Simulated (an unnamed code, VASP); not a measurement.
One calculation of LiMg3, two programs

The input INCAR:

```
SYSTEM = LiMg3
PREC     = Accurate       ! precision mode
ENCUT    = 520            ! plane-wave cutoff, eV
EDIFF    = 1E-6           ! SCF threshold, eV
ISMEAR   = -1             ! smearing method
SIGMA    = 0.1            ! smearing width, eV
LREAL    = .FALSE.        ! projectors in reciprocal space
LASPH    = .TRUE.         ! aspherical terms in the spheres
NELM     = 80             ! most SCF steps
ALGO     = Normal         ! electronic algorithm
ISIF     = 2              ! what is computed and relaxed
LWAVE    = .FALSE.        ! write WAVECAR
LCHARG   = .FALSE.        ! write CHGCAR
NBANDS   = 12             ! bands
```

Contents of KPOINTS:

```
regular mesh
0
G
  9 9 3
  0 0 0
```

Contents of POSCAR:

```
LiMg3
1.0
    3.1461740000      0.0000000000      0.0000000000
   -1.5730870000      2.7246660000      0.0000000000
    0.0000000000      0.0000000000     10.1216000000
Li Mg
1 3
Direct
    0.6666666667      0.3333333333      0.5000000000
    0.6666666667      0.3333333333      0.0000000000
    0.0635692749      0.0000000000      0.7425650000
    0.0000000000      0.0000000000      0.2574350000
```

Input for the unnamed code:

```yaml
crystal:
  lattice:
    - [3.146174, 0.0, 0.0]
    - [-1.573087, 2.724666, 0.0]
    - [0.0, 0.0, 10.1216]
  atoms:
    - { symbol: Li, position: [0.6666666666666666, 0.3333333333333333, 0.5] }
    - { symbol: Mg, position: [0.6666666666666666, 0.3333333333333333, 0.0] }
    - { symbol: Mg, position: [0.06356927493520702, 0.0, 0.742565] }
    - { symbol: Mg, position: [0.0, 0.0, 0.257435] }
kpoints:
  mp_grid:
    grid: [9, 9, 3]
hamiltonian:
  xc: lda
scf:
  convergence:
    dr2_threshold: 1.0e-10
  occupations:
    method: fermi_dirac
    width: 0.1
output:
  forces: true
```

Alike in both runs: task single point; functional LDA; k mesh 9 × 9 × 3; occupations fermi-dirac, width 0.1 eV; no spin polarisation.

```csv
,VASP,unnamed code
version,VASP 6.6.1,unnamed code
potentials or method,"VASP PAW LDA potentials, release 64 (Li_sv, Mg)","plane waves, PAW"
plane-wave cutoff (eV),520,420
valence electrons in the cell,9,33
```

```tsv
	VASP	unnamed code	unnamed code less VASP
rms of the force components (eV/Å)	0.043	0.043	-0.0007
```

LDA's correlation is that of Perdew and Zunger in VASP and of Perdew and Wang (1992) in the unnamed code. Atom by atom the forces differ by 0.004 eV/Å (rms over components). VASP's potentials hold 9 valence electrons a cell and the unnamed code's 33, so a difference there can come from the potentials and not from the codes.

Noted on VASP's run: the cutoff is short for stress, so the pressure is rough.
